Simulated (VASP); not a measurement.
# WS2 (g.b) in VASP: single point with PBEsol+D3(BJ)

Aim: the single point of WS2 (g.b) with PBEsol+D3(BJ).

Program: VASP 6.6.1. These are calculated values, not measurements. Logs are shortened: lines on timing, memory, paths and dates and some standing lists are left out, and cuts for length are marked.

## 1. The cell of the first run

The cell holds a slab with vacuum, 3 atoms: a = 3.120 Å, b = 3.120 Å, c = 24.460 Å, α = 90.00°, β = 90.00°, γ = 120.00°.

## 2. Single point, PBEsol+D3(BJ)

The input, INCAR:

```
PREC = Accurate
ENCUT = 400
EDIFF = 1E-6
ISMEAR = 0
SIGMA = 0.04
LREAL = False
LASPH = True
NELM = 120
ALGO = Normal
ISIF = 2
LWAVE = False
LCHARG = False
LDIPOL = True
IDIPOL = 3
DIPOL = 0.5 0.5 0.620
GGA = PS
IVDW = 12
NBANDS = 20
GGA_COMPAT = False
NELMDL = -8
```

The input, KPOINTS:

```
regular mesh
0
Gamma
  12 12 1
```

The input, POSCAR:

```
WS2
1.0
    3.1203657833      0.0000000000      0.0000000000
   -1.5601828917      2.7023160375      0.0000000000
    0.0000000000      0.0000000000     24.4600000000
S W
2 1
Direct
    0.3333333333      0.6666666667      0.5557566685
    0.3333333333      0.6666666667      0.6843335672
    0.6666666667      0.3333333333      0.6200342741
```

Potentials or basis: VASP PAW PBE potentials, release 64 (S, W_sv).

The run is started by

```
cat potpaw_PBE.64/S/POTCAR potpaw_PBE.64/W_sv/POTCAR > POTCAR
mpirun -np 1 vasp_std > vasp.out
```

OUTCAR:

```text
PREC = Accurate
   ENCUT = 400
   EDIFF = 1E-6
   ISMEAR = 0
   LREAL = False
   LASPH = True
   NELM = 120
   ISIF = 2
   GGA = PS
   IVDW = 12
   NELMDL = -8
 IVDW          = 12

 ion  position               nearest neighbor table
   1  0.333  0.667  0.556-   3 2.39   3 2.39   3 2.39
   2  0.333  0.667  0.684-   3 2.39   3 2.39   3 2.39
   3  0.667  0.333  0.620-   1 2.39   1 2.39   1 2.39   2 2.39   2 2.39   2 2.39

  LATTYP: Found a hexagonal cell.
 ALAT       =     3.1203657833
 C/A-ratio  =     7.8388245798

  Lattice vectors:

 A1 = (   3.1203657833,   0.0000000000,   0.0000000000)
 A2 = (  -1.5601828917,   2.7023160375,   0.0000000000)
 A3 = (   0.0000000000,   0.0000000000,  24.4600000000)

Analysis of symmetry for initial positions (statically):
=====================================================================
 Subroutine PRICEL returns:
 Original cell was already a primitive cell.

 Routine SETGRP: Setting up the symmetry group for a
 hexagonal supercell.

 Subroutine GETGRP returns: Found  6 space group operations
 (whereof  6 operations were pure point group operations)
 out of a pool of 24 trial point group operations.

The static configuration has the point symmetry C_3v.

Analysis of symmetry for dynamics (positions and initial velocities):
=====================================================================
 Subroutine PRICEL returns:
 Original cell was already a primitive cell.

 Routine SETGRP: Setting up the symmetry group for a
 hexagonal supercell.

 Subroutine GETGRP returns: Found  6 space group operations
 (whereof  6 operations were pure point group operations)
 out of a pool of 24 trial point group operations.

The dynamic configuration has the point symmetry C_3v.

 Subroutine INISYM returns: Found  6 space group operations
 (whereof  6 operations are pure point group operations),
 and found     1 'primitive' translations

----------------------------------------------------------------------------------------

                                     Primitive cell

  volume of cell :     206.2520

  direct lattice vectors                    reciprocal lattice vectors
     3.120365783  0.000000000  0.000000000     0.320475249  0.185026471  0.000000000
    -1.560182892  2.702316038  0.000000000     0.000000000  0.370052942  0.000000000
     0.000000000  0.000000000 24.460000000     0.000000000  0.000000000  0.040883074

  length of vectors
     3.120365783  3.120365783 24.460000000     0.370052942  0.370052942  0.040883074

  position of ions in fractional coordinates (direct lattice)
     0.333333333  0.666666667  0.555756669
[... 74 lines left out ...]
   EDIFF  = 0.1E-05   stopping-criterion for ELM
   LREAL  =      F    real-space projection
[... 7 lines left out ...]
   TEBEG  =    0.0;   TEEND  =   0.0 temperature during run
   PSTRESS=    0.0 pullay stress
   NELECT =      26.0000    total number of electrons
   NUPDOWN=      -1.0000    fix difference up-down
   EMIN   =  10.00;   EMAX   =-10.00  energy-range for DOS
   EFERMI =   0.00;   METHOD = LEGACY
   ISMEAR =     0;   SIGMA  =   0.04  broadening in eV -4-tet -1-fermi 0-gaus
   EFERMI_NEDOS =   21; number of points for ismear=-14 and -15
   IALGO  =     38    algorithm
   IMIX   =      4    mixing-type and parameters
     AMIX     =   0.40;   BMIX     =  1.00
     AMIX_MAG =   1.60;   BMIX_MAG =  1.00
  volume/ion in A,a.u.               =      68.75       463.95
  Fermi-wavevector in a.u.,A,eV,Ry     =   0.820855  1.551192  9.167651  0.673803
  Thomas-Fermi vector in A             =   1.931911
   LORBIT       =      0    0 simple, 1 ext, 2 COOP (PROOUT), +10 PAW based schemes
   GGA     = PS    functional components
   LHFCALC =     F    Hartree Fock is set to
   AEXX    =    0.0000 exact exchange contribution
   IVDW    =    12    specifies the selected vdW correction
   LEPSILON=     F    determine dielectric tensor
   LRPA    =     F    only Hartree local field effects (RPA)
 non-spin polarized calculation
 Gauss-broadening in eV      SIGMA  =   0.04
  energy-cutoff  :      400.00
  volume of cell :      206.25
 maximum number of plane-waves:      3771
   NGX = 11   NGY = 11   NGZ = 79

 dipolmoment           0.000000      0.000000      0.000003 electrons x Angstroem

 number of electron      26.0000008 magnetization

 dipolmoment           0.000000      0.000000     -0.000013 electrons x Angstroem

 Free energy of the ion-electron system (eV)
  ---------------------------------------------------
  ext. energy  EPLUGINS =         0.00000000
  ---------------------------------------------------
  free energy    TOTEN  =       -25.24004608 eV

  energy without entropy =      -25.24004608  energy(sigma->0) =      -25.24004608

 E-fermi :  -2.2806     XC(G=0):  -3.2362

 val. band max:       -2.4726252479   @ k =   0.3333   0.3333   0.0000
 cond. band min:      -0.4834430177   @ k =   0.1667   0.1667   0.0000
 fundamental gap:      1.9891822303
 Fermi energy:        -2.2806202088

 k-point     1 :       0.0000    0.0000    0.0000
  band No.  band energies     occupation
      1     -76.3454      2.00000
      2     -40.6460      2.00000
      3     -40.4204      2.00000
      4     -40.4204      2.00000
      5     -17.4585      2.00000
      6     -15.7607      2.00000
[... 426 lines left out ...]
     19       4.8051      0.00000
     20       6.9124      0.00000

------------------------ aborting loop because EDIFF is reached ----------------------------------------

 vacuum level on the upper side and lower side of the slab       (xc-potential included)        -0.008        -0.008

 Edisp (eV)   -0.75850

 E8    (eV) :    -0.5112

  FORCE on cell =-STRESS in cart. coord.  units (eV):
  Direction    XX          YY          ZZ          XY          YZ          ZX
  --------------------------------------------------------------------------------------
  -------------------------------------------------------------------------------------
  Total       0.17622     0.17622     0.12041    -0.00000     0.00000     0.00000
  in kB       1.36889     1.36889     0.93535    -0.00000     0.00000     0.00000
  external pressure =        1.22 kB  Pullay stress =        0.00 kB

 VOLUME and BASIS-vectors are now :
 -----------------------------------------------------------------------------
  energy-cutoff  :      400.00
  volume of cell :      206.25
      direct lattice vectors                 reciprocal lattice vectors
     3.120365783  0.000000000  0.000000000     0.320475249  0.185026471  0.000000000
    -1.560182892  2.702316038  0.000000000     0.000000000  0.370052942  0.000000000
     0.000000000  0.000000000 24.460000000     0.000000000  0.000000000  0.040883074

 POSITION                                       TOTAL-FORCE (eV/Angst)
 -----------------------------------------------------------------------------------
     -0.00000      1.80154     13.59381        -0.000000      0.000000     -0.051878
     -0.00000      1.80154     16.73880         0.000000      0.000000      0.042888
      1.56018      0.90077     15.16604        -0.000000      0.000000      0.008990
 -----------------------------------------------------------------------------------
    total drift:                               -0.000001      0.000000      0.000428

  FREE ENERGIE OF THE ION-ELECTRON SYSTEM (eV)
  ---------------------------------------------------
  free  energy   TOTEN  =       -25.9985503416 eV

  energy  without entropy=      -25.9985503416  energy(sigma->0) =      -25.99855034

 vacuum level on the upper side and lower side of the slab         3.196         3.196
```

stdout:

```text
POSCAR found type information on POSCAR S W
 POSCAR found :  2 types and       3 ions
 scaLAPACK will be used
 -----------------------------------------------------------------------------
|                                                                             |
|                                                                             |
|     You enforced a specific xc type in the INCAR file but a different       |
|     I HOPE YOU KNOW WHAT YOU ARE DOING!                                     |
|                                                                             |
 -----------------------------------------------------------------------------

 LDA part: xc-table for (Slater+PW92), standard interpolation
 POSCAR, INCAR and KPOINTS ok, starting setup
 FFT: planning ... GRIDC
 FFT: planning ... GRID_SOFT
 FFT: planning ... GRID
 WAVECAR not read
 entering main loop
```

Run time: 52 s. Hardware: 1 thread of Intel Xeon Platinum 8488C (Sapphire Rapids), shared host; peak memory 0.25 GiB.

What came out:

```
Free energy                : -25.9986 eV
Largest force              : 0.052 eV/Å
Band gap on the k mesh     : 1.99 eV, indirect (least direct gap 2.05 eV)
Dispersion energy per atom : -0.253 eV
```

Forces in eV/Å, atoms in the order of the input:
```
S    0.000  0.000 -0.052
S    0.000  0.000  0.043
W    0.000  0.000  0.009
```

Levels at points of the mesh, in eV from the valence-band top:
| k point | band 10 | band 11 | band 12 | band 13 | band 14 | band 15 | band 16 | band 17 |
| --- | --- | --- | --- | --- | --- | --- | --- | --- |
| (0.00, 0.00, 0.00) | -2.29 | -1.51 | -1.51 | -0.23 | 3.06 | 3.06 | 3.21 | 3.21 |
| (0.50, 0.00, 0.00) | -3.44 | -2.27 | -1.13 | -0.99 | 3.13 | 3.49 | 4.10 | 4.91 |

Caveat: the PAW data sets were made with another functional, which shifts forces and pressure a little; spin-orbit coupling is left out, which moves the levels of the heavy elements.
